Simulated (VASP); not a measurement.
Input of a VASP 6.6.1 run:

Contents of INCAR:

```
PREC = Accurate
ENCUT = 500
EDIFF = 1E-7
ISMEAR = 0
SIGMA = 0.1
LREAL = False
LASPH = True
NELM = 200
ALGO = Normal
ISIF = 3
LWAVE = False
LCHARG = False
ISPIN = 2
MAGMOM = 4 4 4 0
LORBIT = 11
LMAXMIX = 4
GGA = PE
IBRION = 2
NSW = 80
EDIFFG = -0.01
GGA_COMPAT = False
NELMIN = 4
```

Contents of KPOINTS:

```
Automatic mesh
0
Gamma
  10 10 10
```

POSCAR

```
YMn3
1.0
    4.1008586498      0.0000000000      0.0000000000
    0.0000000000      4.1008586498      0.0000000000
    0.0000000000      0.0000000000      4.1008586498
Mn Y
3 1
Direct
    0.0000000000      0.5000000000      0.5000000000
    0.5000000000      0.0000000000      0.5000000000
    0.5000000000      0.5000000000      0.0000000000
    0.0000000000      0.0000000000      0.0000000000
```

Potentials or basis: VASP PAW PBE potentials, release 64 (Mn_pv, Y_sv).

Launch:

```sh
$ cat potpaw_PBE.64/Mn_pv/POTCAR potpaw_PBE.64/Y_sv/POTCAR > POTCAR
$ mpirun -np 1 vasp_std > vasp.out
```

Estimate the site moments.

Mn +3.23; Y -0.24 μB.

What does it give for the relaxed cell?

a = 4.098 Å, b = 4.098 Å, c = 4.098 Å, α = 90.00°, β = 90.00°, γ = 90.00°.

Predict the space group after relaxing (to 0.1 Å).

Pm-3m (No. 221).

Estimate the relaxed volume.

17.20 Å³/atom.

Final structure:
```
Mn Y
1.0
     4.09755    0.00000    0.00000
     0.00000    4.09755    0.00000
     0.00000    0.00000    4.09755
Mn Y
3 1
Direct
  0.00000 0.50000 0.50000
  0.50000 0.00000 0.50000
  0.50000 0.50000 0.00000
  0.00000 0.00000 0.00000
```

Time and hardware: the PBE cell relaxation behind this (4 atoms in its input) took 6.7 min of wall time on one MPI rank of virtual AMD Turin. The host was shared, so the time is rough.
